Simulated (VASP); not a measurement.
Input of a VASP 6.6.1 run:

The input INCAR:

```
  ALGO = Normal
  EDIFF = 1E-6
  ENCUT = 500
  GGA = PS
  GGA_COMPAT = False
  ISIF = 2
  ISMEAR = 0
  LASPH = True
  LCHARG = False
  LREAL = False
  LWAVE = False
  NBANDS = 31
  NELM = 120
  PREC = Accurate
  SIGMA = 0.05
```

Contents of KPOINTS:

```
k-points
0
Gamma
  4 4 4
```

POSCAR

```
Hg3SbAs
1.0
    6.0400000000      0.0000000000      0.0000000000
    0.0000000000      6.0400000000      0.0000000000
    0.0000000000      0.0000000000      6.0400000000
Sb As Hg
1 1 3
Direct
    0.0000000000      0.0000000000      0.0000000000
    0.5000000000      0.5000000000      0.5000000000
    0.5000000000      0.5000000000      0.0000000000
    0.5000000000      0.0000000000      0.5000000000
    0.0000000000      0.5000000000      0.5000000000
```

Potentials or basis: VASP PAW PBE potentials, release 64 (Sb, As, Hg).

The run is started by

```console
$ cat potpaw_PBE.64/Sb/POTCAR potpaw_PBE.64/As/POTCAR potpaw_PBE.64/Hg/POTCAR > POTCAR
$ mpirun -np 1 vasp_std > vasp.out
```

Question: Estimate the band gap on the k mesh.

Answer: Zero (bands 23 and 24 overlap by 0.07 eV).

Question: Predict the pressure.

Answer: -5.7 GPa.

Caveat: the cell stands under tension; the PAW data sets were made with another functional, which shifts forces and pressure a little; spin-orbit coupling is left out, which moves the levels of the heavy elements.

Timing: the PBEsol single point behind this (5 atoms in its input) took 2.1 min on one MPI rank of Intel Xeon (Emerald Rapids). The host was shared with other jobs.
